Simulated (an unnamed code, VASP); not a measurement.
## Two plane-wave programs on BaGaSiCl

```xyz
4
Lattice="4.1355 0.0000 0.0000 0.0000 4.1355 0.0000 0.0000 0.0000 7.1248" Properties=species:S:1:pos:R:3 pbc="T T T"
Ba    0.0000    0.0000    3.5624
Ga    0.0000    0.0000    0.0000
Si    2.0677    2.0677    0.0000
Cl    2.0677    2.0677    3.5624
```

Alike in both runs: functional PBE; k mesh 3 × 3 × 3; occupations gaussian, width 0.15 eV; no spin polarisation.

The unnamed code relaxed the structure, and its values are those at the end. VASP's run is a single point on that final structure, the one shown.

```csv
,VASP,unnamed code
version,VASP 6.6.1,unnamed code
potentials or method,"VASP PAW PBE potentials, release 64 (Ba_sv, Ga_d, Si, Cl)","scalar-relativistic, plane waves, PAW"
plane-wave cutoff (eV),500,420
valence electrons in the cell,34,34
```

```tsv
	VASP	unnamed code	unnamed code less VASP
gap on the k mesh at the Fermi level (eV)	none	none	-
pressure (GPa)	0.4	0.0	-0.44
```

A gap of «none» marks a metal or a gap that the smearing closes. The functional is the same, so the differences come from potentials, cutoffs and numerics.

The k mesh is coarse, so the values compare programs but aren't converged. Neither program's run includes spin-orbit coupling.

Cost of the runs:

- unnamed code: 26 s of wall time on 1 thread of an Arm Neoverse N1, started by `dft run input.yaml --threads 1 --pin off --max-ram 2560MiB --backend cpu --events-out ev --progress --plain --runs-dir out`.

Each run was timed once on a host shared with other jobs, which can slow it. The unnamed code's time covers its whole relaxation, of 8 steps. The unnamed code was a development build. These times show the scale of the cost.
